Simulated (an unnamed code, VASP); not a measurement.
**BP: VASP beside the unnamed code**

```
B P
1.0
     0.01985    2.26900    2.26900
     2.28885    0.00000    2.28885
     2.26900    2.26900    0.01985
B P
1 1
Direct
  0.00000 0.00000 0.00000
  0.75000 0.75000 0.75000
```

Change from the starting cell: strain +0.0175 x Voigt [0, 0, 0, 0, 1, 0], atoms carried along.

Alike in both runs: task single point; functional LDA; k mesh 10 × 10 × 10; occupations gaussian, width 0.05 eV; no spin polarisation.

```csv
,VASP,unnamed code
version,VASP 6.6.1,unnamed code
potentials or method,"VASP PAW LDA potentials, release 64 (B, P), cutoff 520 eV","scalar-relativistic, plane waves, PAW"
valence electrons in the cell,8,8
```

```tsv
	VASP	unnamed code	unnamed code less VASP
gap on the k mesh at the Fermi level (eV)	1.14	1.14	+0.001
least direct gap on the mesh (eV)	3.18	3.18	-0.001
pressure (GPa)	-5.3	-5.2	+0.10
traceless stress, the component that is largest in VASP (GPa)	-3.50	-3.50	0.000
rms of the force components (eV/Å)	0.068	0.069	+0.0008
```

LDA's correlation is that of Perdew and Zunger in VASP and of Perdew and Wang (1992) in the unnamed code. Atom by atom the forces differ by 0.001 eV/Å (rms over components).

How long it took:

- unnamed code: 2.7 s of wall time on 1 thread of an Intel Xeon 6975P-C (Granite Rapids), started by `dft run input.yaml --threads 1 --pin off --max-ram 2560MiB --backend cpu --events-out ev --progress --plain --runs-dir out`.

Each time is that of a single run on a host shared with other jobs, which can slow it. A run may also have computed things that aren't shown. The unnamed code was a development build.
